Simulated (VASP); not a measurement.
# ZrO2 (Fm-3m) in VASP: a series of runs

ZrO2 is run at these levels: LDA, PBEsol; tasks: single point.

All numbers are computed with VASP 6.6.1; they aren't measurements. Logs are shortened: lines on timing, memory, paths and dates and some standing lists are left out, and cuts for length are marked.

## (1) The cell of the first run

Symmetry: Fm-3m, No. 225, cubic system. Conventional cell: a = 4.986 Å, b = 4.986 Å, c = 4.986 Å, α = 90.00°, β = 90.00°, γ = 90.00°. Within 2.9 Å of Zr (site symmetry m-3m) lie 8 O at 2.16 Å. Within 2.9 Å of O (site symmetry -43m) lie 4 Zr at 2.16 Å and 6 O at 2.49 Å.

## (2) Single point, LDA

Input file INCAR:

```
SYSTEM = ZrO2
ALGO     = Normal         ! electronic algorithm
EDIFF    = 1E-6           ! SCF threshold, eV
ENCUT    = 600            ! plane-wave cutoff, eV
GGA_COMPAT= .False.      
ISIF     = 2              ! what is computed and relaxed
ISMEAR   = -1             ! smearing method
LASPH    = .True.         ! aspherical terms in the spheres
LCHARG   = .False.        ! write CHGCAR
LREAL    = .False.        ! projectors in reciprocal space
LWAVE    = .False.        ! write WAVECAR
NBANDS   = 19             ! bands
NELM     = 120            ! most SCF steps
PREC     = Accurate       ! precision mode
SIGMA    = 0.05           ! smearing width, eV
```

Input file KPOINTS:

```
k-points
0
Gamma
  9 9 9
  0 0 0
```

Input file POSCAR:

```
ZrO2
1.0
    0.0000000000      2.4931178683      2.4931178683
    2.4931178683      0.0000000000      2.4931178683
    2.4931178683      2.4931178683      0.0000000000
Zr O
1 2
Direct
    0.0000000000      0.0000000000      0.0000000000
    0.7500000000      0.7500000000      0.7500000000
    0.2500000000      0.2500000000      0.2500000000
```

Potentials or basis: VASP PAW LDA potentials, release 64 (Zr_sv, O).

The run is started by

```bash
cat potpaw_LDA.64/Zr_sv/POTCAR potpaw_LDA.64/O/POTCAR > POTCAR
mpirun -np 1 vasp_std > vasp.out
```

OUTCAR:

```text
SYSTEM = ZrO2
   EDIFF = 1E-6
   ENCUT = 600
   ISIF = 2
   ISMEAR = -1
   LASPH = .True.
   LREAL = .False.
   NELM = 120
   PREC = Accurate

 ion  position               nearest neighbor table
   1  0.000  0.000  0.000-   2 2.16   2 2.16   2 2.16   3 2.16   3 2.16   3 2.16   3 2.16   2 2.16

   2  0.750  0.750  0.750-   1 2.16   1 2.16   1 2.16   1 2.16
   3  0.250  0.250  0.250-   1 2.16   1 2.16   1 2.16   1 2.16

  LATTYP: Found a face centered cubic cell.
 ALAT       =     4.9862357366

  Lattice vectors:

 A1 = (   0.0000000000,   2.4931178683,   2.4931178683)
 A2 = (   2.4931178683,   0.0000000000,   2.4931178683)
 A3 = (   2.4931178683,   2.4931178683,   0.0000000000)

Analysis of symmetry for initial positions (statically):
=====================================================================
 Subroutine PRICEL returns:
 Original cell was already a primitive cell.

 Routine SETGRP: Setting up the symmetry group for a
 face centered cubic supercell.

 Subroutine GETGRP returns: Found 48 space group operations
 (whereof 48 operations were pure point group operations)
 out of a pool of 48 trial point group operations.

The static configuration has the point symmetry O_h .

Analysis of symmetry for dynamics (positions and initial velocities):
=====================================================================
 Subroutine PRICEL returns:
 Original cell was already a primitive cell.

 Routine SETGRP: Setting up the symmetry group for a
 face centered cubic supercell.

 Subroutine GETGRP returns: Found 48 space group operations
 (whereof 48 operations were pure point group operations)
 out of a pool of 48 trial point group operations.

The dynamic configuration has the point symmetry O_h .

 Subroutine INISYM returns: Found 48 space group operations
 (whereof 48 operations are pure point group operations),
 and found     1 'primitive' translations

----------------------------------------------------------------------------------------

                                     Primitive cell

  volume of cell :      30.9926

  direct lattice vectors                    reciprocal lattice vectors
     0.000000000  2.493117868  2.493117868    -0.200552090  0.200552090  0.200552090
     2.493117868  0.000000000  2.493117868     0.200552090 -0.200552090  0.200552090
     2.493117868  2.493117868  0.000000000     0.200552090  0.200552090 -0.200552090

  length of vectors
[... 83 lines left out ...]
   NELM   =    120;   NELMIN=  2; NELMDL= -5     # of ELM steps
   EDIFF  = 0.1E-05   stopping-criterion for ELM
   LREAL  =      F    real-space projection
   EDIFFG = 0.1E-04   stopping-criterion for IOM
   NSW    =      0    number of steps for IOM
   IBRION =     -1    ionic relax: 0-MD 1-quasi-New 2-CG
   NFREE  =      0    steps in history (QN), initial steepest desc. (CG)
   ISIF   =      2    stress and relaxation
   ISYM   =      2    0-nonsym 1-usesym 2-fastsym
   POTIM  = 0.5000    time-step for ionic-motion
   TEBEG  =    0.0;   TEEND  =   0.0 temperature during run
   PSTRESS=    0.0 pullay stress
   NELECT =      24.0000    total number of electrons
   NUPDOWN=      -1.0000    fix difference up-down
   EMIN   =  10.00;   EMAX   =-10.00  energy-range for DOS
   EFERMI =   0.00;   METHOD = LEGACY
   ISMEAR =    -1;   SIGMA  =   0.05  broadening in eV -4-tet -1-fermi 0-gaus
   EFERMI_NEDOS =   21; number of points for ismear=-14 and -15
   IALGO  =     38    algorithm
   IMIX   =      4    mixing-type and parameters
     AMIX     =   0.40;   BMIX     =  1.00
     AMIX_MAG =   1.60;   BMIX_MAG =  1.00
  volume/ion in A,a.u.               =      10.33        69.72
  Fermi-wavevector in a.u.,A,eV,Ry     =   1.503347  2.840913 30.749858  2.260051
  Thomas-Fermi vector in A             =   2.614469
   LORBIT       =      0    0 simple, 1 ext, 2 COOP (PROOUT), +10 PAW based schemes
   GGA     = CA    functional components
   LHFCALC =     F    Hartree Fock is set to
   AEXX    =    0.0000 exact exchange contribution
   IVDW    =     0    specifies the selected vdW correction
   LEPSILON=     F    determine dielectric tensor
   LRPA    =     F    only Hartree local field effects (RPA)
 non-spin polarized calculation
  energy-cutoff  :      600.00
  volume of cell :       30.99
 maximum number of plane-waves:      1044
   NGX = 15   NGY = 15   NGZ = 15

 number of electron      24.0000003 magnetization

 Free energy of the ion-electron system (eV)
  ---------------------------------------------------
  ext. energy  EPLUGINS =         0.00000000
  ---------------------------------------------------
  free energy    TOTEN  =       -31.35114645 eV

  energy without entropy =      -31.35114645  energy(sigma->0) =      -31.35114645

 E-fermi :   8.5959     XC(G=0): -12.6039

 val. band max:        7.6094652421   @ k =  -0.4444   0.4444   0.0000
 cond. band min:      11.0562559413   @ k =   0.0000   0.0000   0.0000
 fundamental gap:      3.4467906993
 Fermi energy:         8.5959498423

 k-point     1 :       0.0000    0.0000    0.0000
  band No.  band energies     occupation
      1     -39.7925      2.00000
      2     -17.7850      2.00000
      3     -17.7850      2.00000
      4     -17.7850      2.00000
      5     -10.5603      2.00000
      6      -7.6574      2.00000
[... 505 lines left out ...]
      6      -8.0605      2.00000
[... 11 lines left out ...]
     18      20.2289      0.00000
     19      23.2035      0.00000

 [... further k-points ...]

------------------------ aborting loop because EDIFF is reached ----------------------------------------

  FORCE on cell =-STRESS in cart. coord.  units (eV):
  Direction    XX          YY          ZZ          XY          YZ          ZX
  --------------------------------------------------------------------------------------
  -------------------------------------------------------------------------------------
  Total        1.4477331      1.4477331      1.4477331      0.0000000      0.0000000      0.0000000
  in kB       74.8411863     74.8411863     74.8411863      0.0000000      0.0000000      0.0000000
  external PRESSURE =      74.8411863 kB  Pullay stress =       0.0000000 kB

 VOLUME and BASIS-vectors are now :
 -----------------------------------------------------------------------------
  energy-cutoff  :      600.00
  volume of cell :       30.99
      direct lattice vectors                 reciprocal lattice vectors
     0.000000000  2.493117868  2.493117868    -0.200552090  0.200552090  0.200552090
     2.493117868  0.000000000  2.493117868     0.200552090 -0.200552090  0.200552090
     2.493117868  2.493117868  0.000000000     0.200552090  0.200552090 -0.200552090

 POSITION                                       TOTAL-FORCE (eV/Angst)
 -----------------------------------------------------------------------------------
      0.00000      0.00000      0.00000        -0.000000     -0.000000     -0.000000
      3.73968      3.73968      3.73968        -0.000000     -0.000000      0.000000
      1.24656      1.24656      1.24656         0.000000      0.000000     -0.000000
 -----------------------------------------------------------------------------------
    total drift:                                0.000000      0.000000      0.000000

  FREE ENERGIE OF THE ION-ELECTRON SYSTEM (eV)
  ---------------------------------------------------
  free  energy   TOTEN  =       -31.3511464466 eV

  energy  without entropy=      -31.3511464465  energy(sigma->0) =      -31.35114645
```

OSZICAR:

```text
N       E                     dE             d eps       ncg     rms          rms(c)
DAV:   1     0.195993474426E+03    0.19599E+03   -0.15509E+04  1330   0.146E+03
DAV:   2    -0.278046541698E+02   -0.22380E+03   -0.21631E+03  1598   0.371E+02
DAV:   3    -0.371358777559E+02   -0.93312E+01   -0.92696E+01  1850   0.715E+01
DAV:   4    -0.374244952375E+02   -0.28862E+00   -0.28761E+00  1814   0.963E+00
DAV:   5    -0.374314408120E+02   -0.69456E-02   -0.69451E-02  1651   0.124E+00    0.279E+01
DAV:   6    -0.315139040473E+02    0.59175E+01   -0.21754E+01  1397   0.393E+01    0.102E+01
DAV:   7    -0.314142825103E+02    0.99622E-01   -0.97200E-01  1618   0.772E+00    0.823E+00
DAV:   8    -0.313750916470E+02    0.39191E-01   -0.37813E-01  1507   0.547E+00    0.382E+00
DAV:   9    -0.313512366876E+02    0.23855E-01   -0.75982E-02  1470   0.236E+00    0.453E-01
DAV:  10    -0.313513419915E+02   -0.10530E-03   -0.39697E-03  1622   0.629E-01    0.390E-01
DAV:  11    -0.313511466567E+02    0.19533E-03   -0.74528E-04  1474   0.282E-01    0.380E-02
DAV:  12    -0.313511485818E+02   -0.19252E-05   -0.35469E-05  1675   0.430E-02    0.425E-02
DAV:  13    -0.313511464174E+02    0.21644E-05   -0.80994E-06  1538   0.250E-02    0.252E-03
DAV:  14    -0.313511464466E+02   -0.29154E-07   -0.56021E-07   869   0.809E-03
   1 F= -.31351146E+02 E0= -.31351146E+02  d E =-.100027E-09
```

stdout:

```text
POSCAR found type information on POSCAR ZrO
 POSCAR found :  2 types and       3 ions
 scaLAPACK will be used
 LDA part: xc-table for (Slater(with rela. corr.)+CA(PZ))
 , standard interpolation
 POSCAR, INCAR and KPOINTS ok, starting setup
 FFT: planning ... GRIDC
 FFT: planning ... GRID_SOFT
 FFT: planning ... GRID
 WAVECAR not read
 entering main loop
```

Run time: 48 s. Hardware: 1 thread of Intel Xeon 8259CL, shared host; peak memory 0.15 GiB.

Results:

```yaml
Free_energy: -31.3511 eV
Pressure: 7.5 GPa
Band_gap_on_the_k_mesh: 3.45 eV (least direct gap 3.96 eV)
```

Levels at points of the mesh, in eV from the valence-band top:
| k point | band 10 | band 11 | band 12 | band 13 | band 14 | band 15 |
| --- | --- | --- | --- | --- | --- | --- |
| (0.00, 0.00, 0.00) | -0.51 | -0.51 | -0.51 | 3.45 | 3.45 | 6.91 |

Caveat: the cell stands under pressure; an odd mesh through Γ misses points on the zone boundary, where band edges can lie.

(Continued in part 2 of 2.)
